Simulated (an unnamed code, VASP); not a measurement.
One calculation of Sb2Pt, two programs

The input INCAR:

```
SYSTEM = Sb2Pt
PREC = Accurate ; ENCUT = 600
EDIFF = 1E-7 ; ISMEAR = 0
SIGMA = 0.1 ; LREAL = .FALSE.
LASPH = .TRUE. ; NELM = 60
ALGO = Normal ; ISIF = 3
LWAVE = .FALSE. ; LCHARG = .FALSE.
GGA = PE ; IBRION = 2
NSW = 100 ; EDIFFG = -0.01
```

KPOINTS

```
Automatic mesh
0
G
  10 10 10
  0 0 0
```

POSCAR

```
Sb2Pt
1.0
    0.0000000000      3.3222941546      3.3222941546
    3.3222941546      0.0000000000      3.3222941546
    3.3222941546      3.3222941546      0.0000000000
Sb Pt
2 1
Direct
    0.2500000000      0.2500000000      0.2500000000
    0.7500000000      0.7500000000      0.7500000000
    0.0000000000      0.0000000000      0.0000000000
```

Input for the unnamed code:

```yaml
crystal:
  lattice:
    - [0.0, 3.3222941546, 3.3222941546]
    - [3.3222941546, 0.0, 3.3222941546]
    - [3.3222941546, 3.3222941546, 0.0]
  atoms:
    - { symbol: Sb, position: [0.25, 0.25, 0.25] }
    - { symbol: Sb, position: [0.75, 0.75, 0.75] }
    - { symbol: Pt, position: [0.0, 0.0, 0.0] }
basis:
  ecutwfc: 420
kpoints:
  mp_grid: { grid: [10, 10, 10] }
hamiltonian:
  xc: pbe
scf:
  occupations: { method: gaussian, width: 0.1 }
output:
  forces: true
  stress: true
  eigenvalues: true
relax:
  adjacent_minimum: "off"
  f_tol: 0.01
  max_steps: 80
  cell: { stress_tol: 0.05 }
```

Change from the starting cell: species swapped into the Mg2Si type (Fm-3m, No. 225).

Alike in both runs: task relaxation of cell and atoms; functional PBE; k mesh 10 × 10 × 10; occupations gaussian, width 0.1 eV; no spin polarisation.

```csv
,VASP,unnamed code
version,VASP 6.6.1,unnamed code
potentials or method,"VASP PAW PBE potentials, release 64 (Sb, Pt)","scalar-relativistic, plane waves, PAW"
plane-wave cutoff (eV),600,420
valence electrons in the cell,20,48
```

The unnamed code gave:

| Property | Result |
| --- | --- |
| gap on the k mesh at the Fermi level, each at its own relaxed structure (eV) | none |
| relaxed volume (Å³/atom) | 24.41 |
| relaxed length of the cell vector where the two differ most in proportion (Å) | 4.696 |

**Question.** What did VASP give for the same quantities?

**Answer.** gap on the k mesh at the Fermi level, each at its own relaxed structure (eV): none; relaxed volume (Å³/atom): 24.35; relaxed length of the cell vector where the two differ most in proportion (Å): 4.692.

A gap of «none» marks a metal or a gap that the smearing closes. VASP's potentials hold 20 valence electrons a cell and the unnamed code's 48, so a difference there can come from the potentials and not from the codes.

Spin-orbit coupling is off throughout.

Cost of the runs:

|  | unnamed code | VASP |
| --- | --- | --- |
| wall time | 22 s | not given |
| run on | 1 thread | 1 core |
| processor | Arm Neoverse V2 | Intel Xeon 6975P-C (Granite Rapids) |
| launch command | `dft run input.yaml --threads 1 --pin off --max-ram 2560MiB --backend cpu --events-out ev --progress --plain --runs-dir out` | `mpirun -np 1 vasp_std > vasp.out` |

Each run was timed once on a host shared with other jobs, which can slow it. The unnamed code's time covers its whole relaxation, of 4 steps. The unnamed code was a development build. These times show the scale of the cost.
